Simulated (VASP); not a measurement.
# HC18N in VASP: a series of runs

HC18N is run at these levels: r2SCAN+D3(BJ); tasks: single point.

Program: VASP 6.6.1. These are calculated values, not measurements. Logs are shortened: lines on timing, memory, paths and dates and some standing lists are left out, and cuts for length are marked.

## Step 1: The cell of the first run

The cell holds a slab with vacuum, 20 atoms: a = 7.398 Å, b = 7.398 Å, c = 11.000 Å, α = 90.00°, β = 90.00°, γ = 120.00°.

## Step 2: Single point, r2SCAN+D3(BJ)

POSCAR

```
HC18N
1.0
    7.3980000000      0.0000000000      0.0000000000
   -3.6990000000      6.4068560000      0.0000000000
    0.0000000000      0.0000000000     11.0000000000
C N H
18 1 1
Direct
   -0.0020040461      0.0156103407      0.0834683074
    0.2176410313      0.1253031597      0.0838601927
   -0.0031474347      0.3475041116      0.0828786763
    0.2175692569      0.4546686701      0.0910291122
   -0.0032384945      0.6829423588      0.0828345916
    0.2168778033      0.7963142787      0.0910874770
    0.3282200231      0.0128634002      0.0884797106
    0.5554558005      0.1264770970      0.0884966230
    0.3283975141      0.3484678481      0.0880740669
    0.5552804910      0.4619106534      0.0880793267
    0.3236709974      0.6786461447      0.1176587017
    0.5599794515      0.7967950060      0.1177421650
    0.6667969184      0.0212694554      0.0911594567
    0.8869049838      0.1280110820      0.0828704983
    0.6660337909      0.3494976733      0.0838507457
    0.8856798628      0.4594521476      0.0834375254
    0.6661069511      0.6789391081      0.0910814430
    0.8868146644      0.7924885630      0.0829072687
    0.4417757736      0.7445011221      0.2338478283
    0.4417131612      0.6175151795      0.2698836825
```

INCAR.step1

```
  PREC = Accurate
  ENCUT = 520
  ISMEAR = 0
  SIGMA = 0.05
  LREAL = Auto
  LASPH = True
  NELM = 80
  NBANDS = 55
  GGA = PE
  ALGO = Normal
  EDIFF = 1E-4
  LWAVE = True
  LCHARG = False
```

INCAR.step2

```
  PREC = Accurate
  ENCUT = 520
  EDIFF = 1E-7
  ISMEAR = 0
  SIGMA = 0.05
  LREAL = Auto
  LASPH = True
  NELM = 80
  ALGO = Normal
  ISIF = 2
  LWAVE = False
  LCHARG = False
  METAGGA = R2SCAN
  LMIXTAU = True
  IVDW = 12
  VDW_S6 = 1.0
  VDW_S8 = 0.78981345
  VDW_A1 = 0.49484001
  VDW_A2 = 5.73083694
  NBANDS = 55
  ISTART = 1
```

KPOINTS

```
regular mesh
0
Gamma
  2 2 1
```

Potentials or basis: VASP PAW PBE potentials, release 64 (C, N, H).

The run is started by

```
$ cat potpaw_PBE.64/C/POTCAR potpaw_PBE.64/N/POTCAR potpaw_PBE.64/H/POTCAR > POTCAR
$ cp INCAR.step1 INCAR
$ mpirun -np 1 vasp_std > vasp.out
$ cp INCAR.step2 INCAR
$ mpirun -np 1 vasp_std > vasp.out
```

OUTCAR:

```text
PREC = Accurate
   ENCUT = 520
   EDIFF = 1E-7
   ISMEAR = 0
   LREAL = Auto
   LASPH = True
   NELM = 80
   ISIF = 2
   METAGGA = R2SCAN
   IVDW = 12
   ISTART = 1
 IVDW          = 12

 ion  position               nearest neighbor table
   1  0.998  0.016  0.083-   2 1.41  18 1.43  14 1.43
   2  0.218  0.125  0.084-   1 1.41   7 1.43   9 1.43
   3  0.997  0.348  0.083-  14 1.41   4 1.42  16 1.43
   4  0.218  0.455  0.091-   9 1.39   3 1.42  11 1.47
   5  0.997  0.683  0.083-  18 1.41   6 1.41  16 1.43
   6  0.217  0.796  0.091-   7 1.39   5 1.41  11 1.47
   7  0.328  0.013  0.088-   6 1.39   2 1.43   8 1.46
   8  0.555  0.126  0.088-  13 1.39  15 1.43   7 1.46
   9  0.328  0.348  0.088-   4 1.39   2 1.43  10 1.45
  10  0.555  0.462  0.088-  17 1.39  15 1.43   9 1.45
  11  0.324  0.679  0.118-   4 1.47   6 1.47  19 1.49  12 1.51
  12  0.560  0.797  0.118-  17 1.47  13 1.47  19 1.49  11 1.51
  13  0.667  0.021  0.091-   8 1.39  14 1.41  12 1.47
  14  0.887  0.128  0.083-   3 1.41  13 1.41   1 1.43
  15  0.666  0.349  0.084-  16 1.41   8 1.43  10 1.43
  16  0.886  0.459  0.083-  15 1.41   3 1.43   5 1.43
  17  0.666  0.679  0.091-  10 1.39  18 1.42  12 1.47
  18  0.887  0.792  0.083-   5 1.41  17 1.42   1 1.43
  19  0.442  0.745  0.234-  20 1.02  12 1.49  11 1.49
  20  0.442  0.618  0.270-  19 1.02

  LATTYP: Found a hexagonal cell.
 ALAT       =     7.3980000000
 C/A-ratio  =     1.4868883482

  Lattice vectors:

 A1 = (   7.3980000000,   0.0000000000,   0.0000000000)
 A2 = (  -3.6990000000,   6.4068560000,   0.0000000000)
 A3 = (   0.0000000000,   0.0000000000,  11.0000000000)

Analysis of symmetry for initial positions (statically):
=====================================================================
 Subroutine PRICEL returns:
 Original cell was already a primitive cell.

 Routine SETGRP: Setting up the symmetry group for a
 hexagonal supercell.

 Subroutine GETGRP returns: Found  1 space group operations
 (whereof  1 operations were pure point group operations)
 out of a pool of 24 trial point group operations.

The static configuration has the point symmetry C_1 .

Analysis of symmetry for dynamics (positions and initial velocities):
=====================================================================
 Subroutine PRICEL returns:
 Original cell was already a primitive cell.

 Routine SETGRP: Setting up the symmetry group for a
 hexagonal supercell.

 Subroutine GETGRP returns: Found  1 space group operations
 (whereof  1 operations were pure point group operations)
 out of a pool of 24 trial point group operations.

The dynamic configuration has the point symmetry C_1 .

 Subroutine INISYM returns: Found  1 space group operations
 (whereof  1 operations are pure point group operations),
 and found     1 'primitive' translations

----------------------------------------------------------------------------------------

                                     Primitive cell

  volume of cell :     521.3771

  direct lattice vectors                    reciprocal lattice vectors
     7.398000000  0.000000000  0.000000000     0.135171668  0.078041398  0.000000000
    -3.699000000  6.406856000  0.000000000     0.000000000  0.156082796  0.000000000
     0.000000000  0.000000000 11.000000000     0.000000000  0.000000000  0.090909091

  length of vectors
     7.398000000  7.398000054 11.000000000     0.156082797  0.156082796  0.090909091

  position of ions in fractional coordinates (direct lattice)
     0.997995954  0.015610341  0.083468307
     0.217641031  0.125303160  0.083860193
     0.996852565  0.347504112  0.082878676
     0.217569257  0.454668670  0.091029112
     0.996761505  0.682942359  0.082834592
     0.216877803  0.796314279  0.091087477
[... 12 lines left out ...]
     0.441775774  0.744501122  0.233847828
     0.441713161  0.617515180  0.269883683

  ion indices of the primitive-cell ions
   primitive index   ion index
                 1           1
                 2           2
                 3           3
                 4           4
                 5           5
                 6           6
[... 12 lines left out ...]
                19          19
                20          20

----------------------------------------------------------------------------------------

 KPOINTS: regular mesh

Automatic generation of k-mesh.
 Grid dimensions read from file:
 generate k-points for:    2    2    1

 Generating k-lattice:

  Cartesian coordinates                     Fractional coordinates (reciprocal lattice)
     0.067585834  0.039020699  0.000000000     0.500000000 -0.000000000  0.000000000
     0.000000000  0.078041398  0.000000000     0.000000000  0.500000000  0.000000000
     0.000000000  0.000000000  0.090909091     0.000000000  0.000000000  1.000000000

  Length of vectors
     0.078041399  0.078041398  0.090909091

  Shift w.r.t. Gamma in fractional coordinates (k-lattice)
     0.000000000  0.000000000  0.000000000

 Subroutine IBZKPT returns following result:
 ===========================================

 Found      4 irreducible k-points:

 Following reciprocal coordinates:
            Coordinates               Weight
  0.000000  0.000000  0.000000      1.000000
  0.500000 -0.000000  0.000000      1.000000
  0.000000  0.500000  0.000000      1.000000
  0.500000  0.500000  0.000000      1.000000
   k-points           NKPTS =      4   k-points in BZ     NKDIM =      4   number of bands    NBANDS=     55
   number of dos      NEDOS =    301   number of ions     NIONS =     20
   total plane-waves  NPLWV = 263424
   dimension x,y,z NGX =    56 NGY =   56 NGZ =   84
   dimension x,y,z NGXF=   112 NGYF=  112 NGZF=  168
   ions per type =              18   1   1
   NGX,Y,Z   is equivalent  to a cutoff of  12.58, 12.58, 12.70 a.u.
   NGXF,Y,Z  is equivalent  to a cutoff of  25.17, 25.17, 25.39 a.u.
 SYSTEM =  unknown system
   PREC   = accura    normal or accurate (medium, high low for compatibility)
   ISTART =      1    job   : 0-new  1-cont  2-samecut
   ICHARG =      0    charge: 1-file 2-atom 10-const
   ISPIN  =      1    spin polarized calculation?
   LNONCOLLINEAR =      F non collinear calculations
   LSORBIT =      F    spin-orbit coupling
   LASPH  =      T    aspherical Exc in radial PAW
   ENCUT  =  520.0 eV  38.22 Ry    6.18 a.u.  13.76 13.76 20.45*2*pi/ulx,y,z
   NELM   =     80;   NELMIN=  2; NELMDL=  0     # of ELM steps
   EDIFF  = 0.1E-06   stopping-criterion for ELM
   LREAL  =      T    real-space projection
   EDIFFG = 0.1E-05   stopping-criterion for IOM
   NSW    =      0    number of steps for IOM
   IBRION =     -1    ionic relax: 0-MD 1-quasi-New 2-CG
   NFREE  =      0    steps in history (QN), initial steepest desc. (CG)
   ISIF   =      2    stress and relaxation
   ISYM   =      2    0-nonsym 1-usesym 2-fastsym
   POTIM  = 0.5000    time-step for ionic-motion
   TEBEG  =    0.0;   TEEND  =   0.0 temperature during run
   PSTRESS=    0.0 pullay stress
   NELECT =      78.0000    total number of electrons
   NUPDOWN=      -1.0000    fix difference up-down
   EMIN   =  10.00;   EMAX   =-10.00  energy-range for DOS
   EFERMI =   0.00;   METHOD = LEGACY
   ISMEAR =     0;   SIGMA  =   0.05  broadening in eV -4-tet -1-fermi 0-gaus
   EFERMI_NEDOS =   21; number of points for ismear=-14 and -15
   IALGO  =     38    algorithm
   IMIX   =      4    mixing-type and parameters
     AMIX     =   0.40;   BMIX     =  1.00
     AMIX_MAG =   1.60;   BMIX_MAG =  1.00
  volume/ion in A,a.u.               =      26.07       175.92
  Fermi-wavevector in a.u.,A,eV,Ry     =   0.869072  1.642308 10.276289  0.755286
  Thomas-Fermi vector in A             =   1.987841
   LORBIT       =      0    0 simple, 1 ext, 2 COOP (PROOUT), +10 PAW based schemes
   METAGGA = R2SCAN    functional components
   LHFCALC =     F    Hartree Fock is set to
   AEXX    =    0.0000 exact exchange contribution
   IVDW    =    12    specifies the selected vdW correction
   LEPSILON=     F    determine dielectric tensor
   LRPA    =     F    only Hartree local field effects (RPA)
 non-spin polarized calculation
 Gauss-broadening in eV      SIGMA  =   0.05
  energy-cutoff  :      520.00
  volume of cell :      521.38
 maximum number of plane-waves:     14099
 NGX is ok and might be reduce to    56
   NGX = 27   NGY = 27   NGZ = 41

 number of electron      77.9999996 magnetization

 Free energy of the ion-electron system (eV)
  ---------------------------------------------------
  ext. energy  EPLUGINS =         0.00000000
  ---------------------------------------------------
  free energy    TOTEN  =      -188.47112190 eV

  energy without entropy =     -188.47111817  energy(sigma->0) =     -188.47112003

 E-fermi :  -1.4144     XC(G=0):  -4.1732

 val. band max:       -1.5578837930   @ k =   0.0000   0.0000   0.0000
 cond. band min:      -1.2708868996   @ k =   0.0000   0.0000   0.0000
 fundamental gap:      0.2869968934
 Fermi energy:        -1.4143853746

 k-point     1 :       0.0000    0.0000    0.0000
  band No.  band energies     occupation
      1     -23.7831      2.00000
      2     -21.6572      2.00000
      3     -19.6416      2.00000
      4     -19.6023      2.00000
      5     -19.5521      2.00000
      6     -19.4620      2.00000
[... 43 lines left out ...]
     50       4.9555      0.00000
     51       5.0740      0.00000

 k-point     2 :       0.5000   -0.0000    0.0000
  band No.  band energies     occupation
      1     -23.7324      2.00000
      2     -21.5884      2.00000
      3     -20.8597      2.00000
      4     -20.2669      2.00000
      5     -19.1610      2.00000
      6     -17.7344      2.00000
[... 43 lines left out ...]
     50       4.8882      0.00000
     51       5.2235      0.00000

 k-point     3 :       0.0000    0.5000    0.0000
  band No.  band energies     occupation
      1     -23.7350      2.00000
      2     -21.5399      2.00000
      3     -20.9523      2.00000
      4     -20.1607      2.00000
      5     -19.3032      2.00000
      6     -17.6203      2.00000
[... 43 lines left out ...]
     50       4.7398      0.00000
     51       4.9827      0.00000

 k-point     4 :       0.5000    0.5000    0.0000
  band No.  band energies     occupation
      1     -23.7350      2.00000
      2     -21.5399      2.00000
      3     -20.9523      2.00000
      4     -20.1607      2.00000
      5     -19.3033      2.00000
      6     -17.6203      2.00000
[... 43 lines left out ...]
     50       4.7401      0.00000
     51       4.9826      0.00000
 [bands above 51 left out]

------------------------ aborting loop because EDIFF is reached ----------------------------------------

 Edisp (eV)   -0.67301

 E8    (eV) :    -0.1491

  FORCE on cell =-STRESS in cart. coord.  units (eV):
  Direction    XX          YY          ZZ          XY          YZ          ZX
  --------------------------------------------------------------------------------------
  -------------------------------------------------------------------------------------
  Total       1.22634    -0.33731    -0.00423     1.35424    -0.04125     0.01367
  in kB       3.76850    -1.03656    -0.01301     4.16155    -0.12677     0.04201
  external pressure =        0.91 kB  Pullay stress =        0.00 kB

 VOLUME and BASIS-vectors are now :
 -----------------------------------------------------------------------------
  energy-cutoff  :      520.00
  volume of cell :      521.38
      direct lattice vectors                 reciprocal lattice vectors
     7.398000000  0.000000000  0.000000000     0.135171668  0.078041398  0.000000000
    -3.699000000  6.406856000  0.000000000     0.000000000  0.156082796  0.000000000
     0.000000000  0.000000000 11.000000000     0.000000000  0.000000000  0.090909091

 POSITION                                       TOTAL-FORCE (eV/Angst)
 -----------------------------------------------------------------------------------
      7.32543      0.10001      0.91815        -0.007299     -0.000035     -0.000657
      1.14661      0.80280      0.92246         0.013067      0.005198     -0.006167
      6.08930      2.22641      0.91167        -0.008598      0.008493     -0.003803
     -0.07224      2.91300      1.00132        -0.003961      0.011899     -0.004163
      4.84784      4.37551      0.91118         0.011175     -0.011198     -0.007212
     -1.34110      5.10187      1.00196         0.005221     -0.014923     -0.004279
[... 12 lines left out ...]
      0.51435      4.76991      2.57233        -0.035058      0.054412      0.091624
      0.98361      3.95633      2.96872         0.036841     -0.063062      0.048999
 -----------------------------------------------------------------------------------
    total drift:                               -0.005459      0.002098      0.006566

  FREE ENERGIE OF THE ION-ELECTRON SYSTEM (eV)
  ---------------------------------------------------
  free  energy   TOTEN  =      -189.1441288341 eV

  energy  without entropy=     -189.1441250999  energy(sigma->0) =     -189.14412697
```

It took 8.8 min on 1 thread of Intel Xeon Platinum 8488C (Sapphire Rapids), shared host; peak memory 0.67 GiB.

What came out:

* Free energy: -189.1441 eV
* Largest force: 0.112 eV/Å
* Band gap on the k mesh: 0.29 eV
* Dispersion energy per atom: -0.034 eV

Forces on the atoms (eV/Å):
```
C   -0.007  0.000 -0.001
C    0.013  0.005 -0.006
C   -0.009  0.008 -0.004
C   -0.004  0.012 -0.004
C    0.011 -0.011 -0.007
C    0.005 -0.015 -0.004
C    0.011  0.016  0.001
C   -0.019  0.003  0.003
C    0.024  0.002  0.004
C   -0.013 -0.015  0.003
C   -0.067 -0.030 -0.045
C    0.060  0.043 -0.052
C   -0.005 -0.018 -0.003
C    0.008 -0.005 -0.007
C   -0.005 -0.003 -0.002
C    0.012  0.006 -0.001
C   -0.017  0.003 -0.006
C    0.000  0.007 -0.006
N   -0.035  0.054  0.092
H    0.037 -0.063  0.049
```

Levels at points of the mesh, in eV from the valence-band top:
```
           k point  band 35  band 36  band 37  band 38  band 39  band 40  band 41  band 42  band 43  band 44
(0.00, 0.00, 0.00)    -3.24    -3.18    -2.91    -0.88     0.00     0.29     1.45     3.65     3.80     5.11
(0.50, 0.00, 0.00)    -2.79    -2.72    -2.54    -2.28    -0.90     0.85     2.33     2.79     3.15     4.01
(0.00, 0.50, 0.00)    -2.86    -2.66    -2.47    -2.28    -1.49     1.66     2.29     2.80     2.82     4.20
(0.50, 0.50, 0.00)    -2.86    -2.66    -2.47    -2.28    -1.49     1.66     2.29     2.80     2.82     4.20
```

Caveat: the k points lie up to 0.49 Å⁻¹ apart; there is no dipole correction, which matters where the two faces differ; semilocal functionals underestimate gaps, and a narrow one can read as zero; the PAW data sets were made with another functional, which shifts forces and pressure a little.

(Part 1 of 2 ends here.)
